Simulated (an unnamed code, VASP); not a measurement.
KBr: VASP beside the unnamed code

Contents of INCAR:

```
PREC = Accurate ; ENCUT = 500
EDIFF = 1E-6 ; ISMEAR = 1
SIGMA = 0.05 ; LREAL = False
LASPH = True ; NELM = 120
ALGO = Normal ; ISIF = 2
LWAVE = False ; LCHARG = False
GGA = PE ; NBANDS = 15
GGA_COMPAT = False
```

The input KPOINTS:

```
Automatic mesh
0
Gamma
  4 4 4
```

File POSCAR:

```
KBr
1.0
    0.0000000000      3.3024386828      3.3024386828
    3.3024386828      0.0000000000      3.3024386828
    3.3024386828      3.3024386828      0.0000000000
K Br
1 1
Direct
    0.0000000000      0.0000000000      0.0000000000
    0.5000000000      0.5000000000      0.5000000000
```

Input for the unnamed code:

```yaml
crystal:
  lattice:
    - [0.0, 3.3024386828, 3.3024386828]
    - [3.3024386828, 0.0, 3.3024386828]
    - [3.3024386828, 3.3024386828, 0.0]
  atoms:
    - { symbol: K, position: [0.0, 0.0, 0.0] }
    - { symbol: Br, position: [0.5, 0.5, 0.5] }
kpoints:
  mp_grid: { grid: [4, 4, 4] }
hamiltonian:
  xc: pbe
scf:
  occupations: { method: cold, width: 0.05 }
  n_extra_bands: 4
output:
  forces: true
  stress: true
  eigenvalues: true
```

Alike in both runs: task single point; functional PBE; k mesh 4 × 4 × 4; no spin polarisation.

|  | VASP | unnamed code |
| --- | --- | --- |
| version | VASP 6.6.1 | unnamed code |
| potentials or method | VASP PAW PBE potentials, release 64 (K_sv, Br) | plane waves |
| plane-wave cutoff (eV) | 500 | 420 |
| occupations | methfessel-paxton of order 1, width 0.05 eV | cold, width 0.05 eV |
| valence electrons in the cell | 16 | 16 |

```tsv
	VASP	unnamed code	unnamed code less VASP
gap on the k mesh at the Fermi level (eV)	4.43	4.43	+0.002
pressure (GPa)	0.7	0.7	-0.03
```

Time and hardware:

- unnamed code: 0.63 s of wall time on 4 threads of an Arm Neoverse N1, started by `dft run input.yaml --threads 4 --pin off --max-ram 3686MiB --backend cpu --events-out ev --progress --plain --runs-dir out`.

Each time is that of a single run on a shared host, so it is rough. A run may also have computed things that aren't shown. The unnamed code was a development build.
